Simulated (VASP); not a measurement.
Input of a VASP 6.6.1 run:

Contents of POSCAR:

```
YHg
1.0
    3.5107989508      0.0000000000      0.0000000000
    0.0000000000      3.5107989508      0.0000000000
    0.0000000000      0.0000000000      3.5107989508
Y Hg
1 1
Direct
    0.5000000000      0.5000000000      0.5000000000
    0.0000000000      0.0000000000      0.0000000000
```

Contents of INCAR.step1:

```
PREC     = Accurate       # precision mode
ENCUT    = 440            # plane-wave cutoff, eV
ISMEAR   = -1             # smearing method
SIGMA    = 0.05           # smearing width, eV
LREAL    = False          # projectors in reciprocal space
LASPH    = True           # aspherical terms in the spheres
NELM     = 120            # most SCF steps
NBANDS   = 18             # bands
GGA      = PE             # functional
ALGO     = Normal         # electronic algorithm
EDIFF    = 1E-5           # SCF threshold, eV
LWAVE    = True           # write WAVECAR
LCHARG   = False          # write CHGCAR
GGA_COMPAT= False
```

File INCAR.step2:

```
PREC     = Accurate       # precision mode
ENCUT    = 440            # plane-wave cutoff, eV
EDIFF    = 1E-8           # SCF threshold, eV
ISMEAR   = -1             # smearing method
SIGMA    = 0.05           # smearing width, eV
LREAL    = False          # projectors in reciprocal space
LASPH    = True           # aspherical terms in the spheres
NELM     = 120            # most SCF steps
ALGO     = Normal         # electronic algorithm
ISIF     = 2              # what is computed and relaxed
LWAVE    = False          # write WAVECAR
LCHARG   = False          # write CHGCAR
METAGGA  = R2SCAN         # meta-GGA
LMIXTAU  = True         
LEFG     = True         
NBANDS   = 18             # bands
ISTART   = 1            
GGA_COMPAT= False
```

Contents of KPOINTS:

```
regular mesh
0
Gamma
  10 10 10
```

Potentials or basis: VASP PAW PBE potentials, release 64 (Y_sv, Hg).

Command:

```bash
$ cat potpaw_PBE.64/Y_sv/POTCAR potpaw_PBE.64/Hg/POTCAR > POTCAR
$ cp INCAR.step1 INCAR
$ mpirun -np 1 vasp_std > vasp.out
$ cp INCAR.step2 INCAR
$ mpirun -np 1 vasp_std > vasp.out
```

(1) Estimate the pressure.

(2) Estimate the band gap on the k mesh.

Results:

(1) 17.2 GPa.

(2) zero (an odd number of electrons rules out a gap without spin polarisation).

Caveat: the cell stands under pressure; the PAW data sets were made with another functional, which shifts forces and pressure a little; spin-orbit coupling is left out, which moves the levels of the heavy elements.

Time and hardware: the VASP run behind this (2 atoms in its input) took 71 s of wall time on one MPI rank of Intel Xeon 8481C. The host was shared with other jobs.
